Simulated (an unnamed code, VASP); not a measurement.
InCuO in VASP and in the unnamed code

```
In Cu O
1.0
    -4.22037    4.22037    2.98355
     4.22037   -4.22037    2.98355
     4.22037    4.22037   -2.98355
In Cu O
4 4 4
Direct
  0.50177 0.21377 0.71199
  0.21022 0.49823 0.71199
  0.50177 0.78978 0.28801
  0.78623 0.49823 0.28801
  0.15269 0.84731 0.00000
  0.84731 0.84731 0.69461
  0.84731 0.15269 0.00000
  0.15269 0.15269 0.30539
  0.40875 0.11577 0.29298
  0.88423 0.59125 0.70702
  0.82278 0.11577 0.70702
  0.88423 0.17722 0.29298
```

Alike in both runs: task single point; functional PBE; k mesh 4 × 4 × 4; occupations gaussian, width 0.1 eV; collinear spin.

|  | VASP | unnamed code |
| --- | --- | --- |
| version | VASP 6.6.1 | unnamed code |
| potentials or method | VASP PAW PBE potentials, release 64 (In_d, Cu, O) | scalar-relativistic, plane waves, PAW |
| plane-wave cutoff (eV) | 600 | 420 |
| valence electrons in the cell | 120 | 152 |

VASP gave:

| Item | Value |
| --- | --- |
| gap on the k mesh at the Fermi level (eV) | 0.53 |
| least direct gap on the mesh (eV) | 0.53 |
| pressure (GPa) | 0.2 |
| traceless stress, the component that is largest in VASP (GPa) | 0.21 |
| rms of the force components (eV/Å) | 0.027 |
| net moment per atom (μB) | 0.00 |

Question: What did the unnamed code give for the same quantities?

Answer: gap on the k mesh at the Fermi level (eV): 0.52; least direct gap on the mesh (eV): 0.52; pressure (GPa): -0.2; traceless stress, the component that is largest in VASP (GPa): 0.38; rms of the force components (eV/Å): 0.019; net moment per atom (μB): 0.00.

Atom by atom the forces differ by 0.039 eV/Å (rms over components). The functional is the same, so the differences come from potentials, cutoffs and numerics. VASP's potentials hold 120 valence electrons a cell and the unnamed code's 152, so a difference there can come from the potentials and not from the codes. The unnamed code's warnings: seeded moment not kept.

Cost of the runs:

- unnamed code: 148 s of wall time on 1 thread of an Intel Xeon at 2.5 GHz (Skylake/Cascade Lake), started by `dft run input.yaml --threads 1 --pin off --max-ram 2560MiB --backend cpu --events-out ev --progress --plain --runs-dir out`.

Each time is that of a single run on a host shared with other jobs, which can slow it. A time includes anything else that the run computed. The unnamed code was a development build. These times show the scale of the cost.
